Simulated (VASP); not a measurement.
# Pt (P6_3/mmc) in VASP: relaxation of cell and atoms with LDA

Aim: the relaxation of cell and atoms of Pt with LDA.

Program: VASP 6.6.1. These are calculated values, not measurements. Logs are shortened: lines on timing, memory, paths and dates and some standing lists are left out, and cuts for length are marked.

### Step 1. The cell of the first run

Symmetry: P6_3/mmc, No. 194, hexagonal system. Conventional cell: a = 2.761 Å, b = 2.761 Å, c = 4.792 Å, α = 90.00°, β = 90.00°, γ = 120.00°. Within 3.6 Å of Pt (site symmetry -6m2) lie 12 Pt at 2.76 to 2.88 Å.

This isn't the form of Pt at room conditions, which is fcc.

### Step 2. Relaxation of cell and atoms, LDA

INCAR reads:

```
PREC     = Accurate       # precision mode
ENCUT    = 500            # plane-wave cutoff, eV
EDIFF    = 1E-7           # SCF threshold, eV
ISMEAR   = 1              # smearing method
SIGMA    = 0.1            # smearing width, eV
LREAL    = False          # projectors in reciprocal space
LASPH    = True           # aspherical terms in the spheres
NELM     = 120            # most SCF steps
ALGO     = Normal         # electronic algorithm
ISIF     = 3              # what is computed and relaxed
LWAVE    = False          # write WAVECAR
LCHARG   = False          # write CHGCAR
GGA      = CA             # functional
IBRION   = 2              # ionic algorithm
NSW      = 80             # ionic steps
EDIFFG   = -0.03          # ionic threshold
GGA_COMPAT= False        
NELMIN   = 4
```

KPOINTS reads:

```
regular mesh
0
Gamma
  9 9 5
```

POSCAR reads:

```
Pt
1.0
    2.7606660000      0.0000000000      0.0000000000
   -1.3803330000      2.3908070000      0.0000000000
    0.0000000000      0.0000000000      4.7921340000
Pt
2
Direct
    0.6666666667      0.3333333333      0.7500000000
    0.3333333333      0.6666666667      0.2500000000
```

Potentials or basis: VASP PAW LDA potentials, release 64 (Pt).

Run with:

```sh
> cat potpaw_LDA.64/Pt/POTCAR > POTCAR
> mpirun -np 1 vasp_std > vasp.out
```

OUTCAR:

```text
PREC = Accurate
   ENCUT = 500
   EDIFF = 1E-7
   ISMEAR = 1
   LREAL = False
   LASPH = True
   NELM = 120
   ISIF = 3
   GGA = CA
   IBRION = 2
   NSW = 80
   EDIFFG = -0.03
   NELMIN = 4

 ion  position               nearest neighbor table
   1  0.667  0.333  0.750-   2 2.88   2 2.88   2 2.88   2 2.88   2 2.88   2 2.88
   2  0.333  0.667  0.250-   1 2.88   1 2.88   1 2.88   1 2.88   1 2.88   1 2.88

  LATTYP: Found a hexagonal cell.
 ALAT       =     2.7606660000
 C/A-ratio  =     1.7358615638

  Lattice vectors:

 A1 = (   2.7606660000,   0.0000000000,   0.0000000000)
 A2 = (  -1.3803330000,   2.3908070000,   0.0000000000)
 A3 = (   0.0000000000,   0.0000000000,   4.7921340000)

Analysis of symmetry for initial positions (statically):
=====================================================================
 Subroutine PRICEL returns:
 Original cell was already a primitive cell.

 Routine SETGRP: Setting up the symmetry group for a
 hexagonal supercell.

 Subroutine GETGRP returns: Found 24 space group operations
 (whereof 12 operations were pure point group operations)
 out of a pool of 24 trial point group operations.

The static configuration has the point symmetry D_3d.
 The point group associated with its full space group is D_6h.

Analysis of symmetry for dynamics (positions and initial velocities):
=====================================================================
 Subroutine PRICEL returns:
 Original cell was already a primitive cell.

 Routine SETGRP: Setting up the symmetry group for a
 hexagonal supercell.

 Subroutine GETGRP returns: Found 24 space group operations
 (whereof 12 operations were pure point group operations)
 out of a pool of 24 trial point group operations.

The dynamic configuration has the point symmetry D_3d.
 The point group associated with its full space group is D_6h.

 Subroutine INISYM returns: Found 24 space group operations
 (whereof 12 operations are pure point group operations),
 and found     1 'primitive' translations

----------------------------------------------------------------------------------------

                                     Primitive cell

  volume of cell :      31.6291

  direct lattice vectors                    reciprocal lattice vectors
     2.760666000  0.000000000  0.000000000     0.362231433  0.209134405  0.000000000
    -1.380333000  2.390807000  0.000000000     0.000000000  0.418268810  0.000000000
     0.000000000  0.000000000  4.792134000     0.000000000  0.000000000  0.208675300

  length of vectors
     2.760666000  2.760666098  4.792134000     0.418268825  0.418268810  0.208675300

  position of ions in fractional coordinates (direct lattice)
     0.666666667  0.333333333  0.750000000
     0.333333333  0.666666667  0.250000000

  ion indices of the primitive-cell ions
   primitive index   ion index
                 1           1
                 2           2

----------------------------------------------------------------------------------------

 KPOINTS: regular mesh

Automatic generation of k-mesh.
 Grid dimensions read from file:
 generate k-points for:    9    9    5

 Generating k-lattice:

  Cartesian coordinates                     Fractional coordinates (reciprocal lattice)
     0.040247937  0.023237156  0.000000000     0.111111111  0.000000000  0.000000000
     0.000000000  0.046474312  0.000000000     0.000000000  0.111111111  0.000000000
     0.000000000  0.000000000  0.041735060     0.000000000  0.000000000  0.200000000

  Length of vectors
     0.046474314  0.046474312  0.041735060

  Shift w.r.t. Gamma in fractional coordinates (k-lattice)
     0.000000000  0.000000000  0.000000000

 Subroutine IBZKPT returns following result:
 ===========================================

 Found     36 irreducible k-points:

 Following reciprocal coordinates:
            Coordinates               Weight
  0.000000  0.000000  0.000000      1.000000
  0.111111  0.000000  0.000000      6.000000
  0.222222  0.000000  0.000000      6.000000
  0.333333 -0.000000  0.000000      6.000000
  0.444444  0.000000  0.000000      6.000000
  0.111111  0.111111  0.000000      6.000000
[... 16 lines left out ...]
  0.333333  0.222222  0.200000     24.000000
  0.333333  0.333333  0.200000      4.000000
 [... further k-points ...]
   k-points           NKPTS =     36   k-points in BZ     NKDIM =     36   number of bands    NBANDS=     14
   number of dos      NEDOS =    301   number of ions     NIONS =      2
   total plane-waves  NPLWV =  14400
   dimension x,y,z NGX =    20 NGY =   20 NGZ =   36
   dimension x,y,z NGXF=    40 NGYF=   40 NGZF=   72
   ions per type =               2
   NGX,Y,Z   is equivalent  to a cutoff of  12.04, 12.04, 12.49 a.u.
   NGXF,Y,Z  is equivalent  to a cutoff of  24.09, 24.09, 24.98 a.u.
 SYSTEM =  unknown system
   PREC   = accura    normal or accurate (medium, high low for compatibility)
   ISTART =      0    job   : 0-new  1-cont  2-samecut
   ICHARG =      2    charge: 1-file 2-atom 10-const
   ISPIN  =      1    spin polarized calculation?
   LNONCOLLINEAR =      F non collinear calculations
   LSORBIT =      F    spin-orbit coupling
   LASPH  =      T    aspherical Exc in radial PAW
   ENCUT  =  500.0 eV  36.75 Ry    6.06 a.u.   5.03  5.03  8.74*2*pi/ulx,y,z
   NELM   =    120;   NELMIN=  4; NELMDL= -5     # of ELM steps
   EDIFF  = 0.1E-06   stopping-criterion for ELM
   LREAL  =      F    real-space projection
   EDIFFG = -.3E-01   stopping-criterion for IOM
   NSW    =     80    number of steps for IOM
   IBRION =      2    ionic relax: 0-MD 1-quasi-New 2-CG
   NFREE  =      1    steps in history (QN), initial steepest desc. (CG)
   ISIF   =      3    stress and relaxation
   ISYM   =      2    0-nonsym 1-usesym 2-fastsym
   POTIM  = 0.5000    time-step for ionic-motion
   TEBEG  =    0.0;   TEEND  =   0.0 temperature during run
   PSTRESS=    0.0 pullay stress
   NELECT =      20.0000    total number of electrons
   NUPDOWN=      -1.0000    fix difference up-down
   EMIN   =  10.00;   EMAX   =-10.00  energy-range for DOS
   EFERMI =   0.00;   METHOD = LEGACY
   ISMEAR =     1;   SIGMA  =   0.10  broadening in eV -4-tet -1-fermi 0-gaus
   EFERMI_NEDOS =   21; number of points for ismear=-14 and -15
   IALGO  =     38    algorithm
   IMIX   =      4    mixing-type and parameters
     AMIX     =   0.40;   BMIX     =  1.00
     AMIX_MAG =   1.60;   BMIX_MAG =  1.00
  volume/ion in A,a.u.               =      15.81       106.72
  Fermi-wavevector in a.u.,A,eV,Ry     =   1.405149  2.655347 26.863938  1.974444
  Thomas-Fermi vector in A             =   2.527639
   LORBIT       =      0    0 simple, 1 ext, 2 COOP (PROOUT), +10 PAW based schemes
   GGA     = CA    functional components
   LHFCALC =     F    Hartree Fock is set to
   AEXX    =    0.0000 exact exchange contribution
   IVDW    =     0    specifies the selected vdW correction
   LEPSILON=     F    determine dielectric tensor
   LRPA    =     F    only Hartree local field effects (RPA)
 conjugate gradient relaxation of ions
 non-spin polarized calculation
 Methfessel and Paxton  Order N= 1 SIGMA  =   0.10
  energy-cutoff  :      500.00
  volume of cell :       31.63
 maximum number of plane-waves:       825
   NGX = 11   NGY = 11   NGZ = 17

--------------------------------------- Ionic step        1  -------------------------------------------

 number of electron      19.9999999 magnetization

 Free energy of the ion-electron system (eV)
  ---------------------------------------------------
  ext. energy  EPLUGINS =         0.00000000
  ---------------------------------------------------
  free energy    TOTEN  =       -14.82848376 eV

  energy without entropy =      -14.82957204  energy(sigma->0) =      -14.82884652

------------------------ aborting loop because EDIFF is reached ----------------------------------------

  FORCE on cell =-STRESS in cart. coord.  units (eV):
  Direction    XX          YY          ZZ          XY          YZ          ZX
  --------------------------------------------------------------------------------------
  -------------------------------------------------------------------------------------
  Total       -3.1823275     -3.1823278     -2.9206901     -0.0000000     -0.0000000      0.0000000
  in kB     -161.2011414   -161.2011566   -147.9478741     -0.0000000     -0.0000000      0.0000000
  external PRESSURE =    -156.7833907 kB  Pullay stress =       0.0000000 kB
[... 165 lines left out ...]
  energy  without entropy=      -14.9263570717  energy(sigma->0) =      -14.92615783

--------------------------------------- Ionic step        6  -------------------------------------------

 number of electron      20.0000001 magnetization

 Free energy of the ion-electron system (eV)
  ---------------------------------------------------
  ext. energy  EPLUGINS =         0.00000000
  ---------------------------------------------------
  free energy    TOTEN  =       -14.92679042 eV

  energy without entropy =      -14.92694904  energy(sigma->0) =      -14.92684329

 E-fermi :  11.4380     XC(G=0): -13.7669

 val. band max:       11.4335413845   @ k =   0.3333  -0.0000   0.0000
 cond. band min:      11.4427516853   @ k =   0.4444   0.0000   0.0000
 fundamental gap:      0.0092103008
 Fermi energy:        11.4379982372

 k-point     1 :       0.0000    0.0000    0.0000
  band No.  band energies     occupation
      1       1.0105      2.00000
      2       3.7135      2.00000
      3       7.0527      2.00000
      4       7.6144      2.00000
      5       7.6144      2.00000
      6       8.0313      2.00000
      7       8.0313      2.00000
      8       9.3654      2.00000
      9       9.3654      2.00000
     10      10.4322      2.00000
     11      11.1594      2.00059
     12      11.1594      2.00059
     13      16.5282      0.00000
     14      26.3651      0.00000
[... 375 lines left out ...]
 k-point    24 :       0.3333    0.3333    0.2000
  band No.  band energies     occupation
      1       5.6396      2.00000
      2       6.0208      2.00000
      3       6.0208      2.00000
      4       6.6983      2.00000
      5       7.3628      2.00000
      6       7.3628      2.00000
      7       8.5388      2.00000
      8      10.0736      2.00000
      9      10.8029      2.00000
     10      10.8029      2.00000
     11      16.2866      0.00000
     12      16.2866      0.00000
     13      18.1695      0.00000
     14      21.6824      0.00000

 [... further k-points ...]

------------------------ aborting loop because EDIFF is reached ----------------------------------------

  FORCE on cell =-STRESS in cart. coord.  units (eV):
  Direction    XX          YY          ZZ          XY          YZ          ZX
  --------------------------------------------------------------------------------------
  -------------------------------------------------------------------------------------
  Total       -0.0038744     -0.0038744      0.0508186      0.0000000      0.0000000      0.0000000
  in kB       -0.2087948     -0.2087949      2.7386345      0.0000000      0.0000000      0.0000000
  external PRESSURE =       0.7736816 kB  Pullay stress =       0.0000000 kB
[... 17 lines left out ...]
  FREE ENERGIE OF THE ION-ELECTRON SYSTEM (eV)
  ---------------------------------------------------
  free  energy   TOTEN  =       -14.9267904217 eV

  energy  without entropy=      -14.9269490398  energy(sigma->0) =      -14.92684329

 reached required accuracy - stopping structural energy minimisation
```

It took 58 s on 1 thread of Intel Xeon 8481C, shared host; peak memory 0.14 GiB.

What came out:

```
Free energy                           : -14.9268 eV
Relaxed volume                        : 14.87 Å³/atom
Relaxed cell                          : a = 2.709 Å, b = 2.709 Å, c = 4.677 Å, α = 90.00°, β = 90.00°, γ = 120.00°
Space group after relaxing (to 0.1 Å) : P6_3/mmc (No. 194)
Energy gained by relaxing             : 49.2 meV/atom
Ionic steps                           : 6
Pressure after relaxing               : 0.1 GPa
Band gap on the k mesh                : zero (bands 10 and 11 overlap by 1.13 eV)
```

Stress tensor (GPa, compression positive):
```
-0.02  0.00  0.00
 0.00 -0.02  0.00
 0.00  0.00  0.27
```

The path:
| step | energy change (eV) | largest force (eV/Å) | pressure (GPa) | volume (Å³) |
| --- | --- | --- | --- | --- |
| 1 | 0.0000 | 0.0000 | -15.68 | 31.63 |
| 2 | 0.9194 | 0.0000 | 82.49 | 25.06 |
| 3 | -0.0971 | 0.0000 | -1.26 | 29.88 |
| 4 | -0.0975 | 0.0000 | -0.36 | 29.80 |
| 5 | -0.0976 | 0.0000 | 0.00 | 29.76 |
| 6 | -0.0983 | 0.0000 | 0.08 | 29.73 |

Final structure:
```
CELL_PARAMETERS angstrom
2.70936 0.00000 0.00000
-1.35468 2.34638 0.00000
0.00000 0.00000 4.67665
ATOMIC_POSITIONS crystal
Pt 0.66667 0.33333 0.75000
Pt 0.33333 0.66667 0.25000
```

Caveat: spin-orbit coupling is left out, which moves the levels of the heavy elements.
